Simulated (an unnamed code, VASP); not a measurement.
# Ag2O: VASP beside the unnamed code

The input INCAR:

```
PREC = Accurate
ENCUT = 600
EDIFF = 1E-7
ISMEAR = 0
SIGMA = 0.1
LREAL = False
LASPH = True
NELM = 120
ALGO = Normal
ISIF = 3
LWAVE = False
LCHARG = False
GGA = PE
IVDW = 12
IBRION = 2
NSW = 70
EDIFFG = -0.005
GGA_COMPAT = False
NELMIN = 4
```

The input KPOINTS:

```
regular mesh
0
Gamma
  8 8 8
```

The input POSCAR:

```
Ag2O
1.0
    4.8119826442      0.0000000000      0.0000000000
    0.0000000000      4.8119826442      0.0000000000
    0.0000000000      0.0000000000      4.8119826442
Ag O
4 2
Direct
    0.2500000000      0.2500000000      0.2500000000
    0.2500000000      0.7500000000      0.7500000000
    0.7500000000      0.7500000000      0.2500000000
    0.7500000000      0.2500000000      0.7500000000
    0.0000000000      0.0000000000      0.0000000000
    0.5000000000      0.5000000000      0.5000000000
```

Input for the unnamed code:

```yaml
crystal:
  lattice:
    - [4.8119826442, 0.0, 0.0]
    - [0.0, 4.8119826442, 0.0]
    - [0.0, 0.0, 4.8119826442]
  atoms:
    - { symbol: Ag, position: [0.25, 0.25, 0.25] }
    - { symbol: Ag, position: [0.25, 0.75, 0.75] }
    - { symbol: Ag, position: [0.75, 0.75, 0.25] }
    - { symbol: Ag, position: [0.75, 0.25, 0.75] }
    - { symbol: O, position: [0.0, 0.0, 0.0] }
    - { symbol: O, position: [0.5, 0.5, 0.5] }
basis:
  ecutwfc: 420
kpoints:
  mp_grid: { grid: [8, 8, 8] }
hamiltonian:
  xc: pbe
  dispersion: d3bj
scf:
  occupations: { method: gaussian, width: 0.1 }
output:
  forces: true
  stress: true
  eigenvalues: true
relax:
  adjacent_minimum: "off"
  f_tol: 0.005
  max_steps: 50
  cell: { stress_tol: 0.05 }
```

Alike in both runs: task relaxation of cell and atoms; functional PBE; dispersion D3(BJ); k mesh 8 × 8 × 8; occupations gaussian, width 0.1 eV; no spin polarisation.

```csv
,VASP,unnamed code
version,VASP 6.6.1,unnamed code
potentials or method,"VASP PAW PBE potentials, release 64 (Ag, O)","scalar-relativistic, plane waves, PAW"
plane-wave cutoff (eV),600,420
valence electrons in the cell,56,88
```

The unnamed code gave:

```
gap on the k mesh at the Fermi level, each at its own relaxed structure (eV)  : none
relaxed volume (Å³/atom)                                                      : 17.91
relaxed length of the cell vector where the two differ most in proportion (Å) : 4.755
```

Task: What did VASP give for the same quantities?

Result: gap on the k mesh at the Fermi level, each at its own relaxed structure (eV): none; relaxed volume (Å³/atom): 17.87; relaxed length of the cell vector where the two differ most in proportion (Å): 4.750.

A gap of «none» marks a metal or a gap that the smearing closes. VASP's potentials hold 56 valence electrons a cell and the unnamed code's 88, so a difference there can come from the potentials and not from the codes.

Cost of the runs:

- unnamed code: 19 s of wall time on 2 threads of an Arm Neoverse V2, started by `dft run input.yaml --threads 2 --pin off --max-ram 5120MiB --backend cpu --events-out ev --progress --plain --runs-dir out`.

Each time is that of a single run on a host shared with other jobs, which can slow it. The unnamed code's time covers its whole relaxation, of 4 steps. The unnamed code was a development build. These times show the scale of the cost.
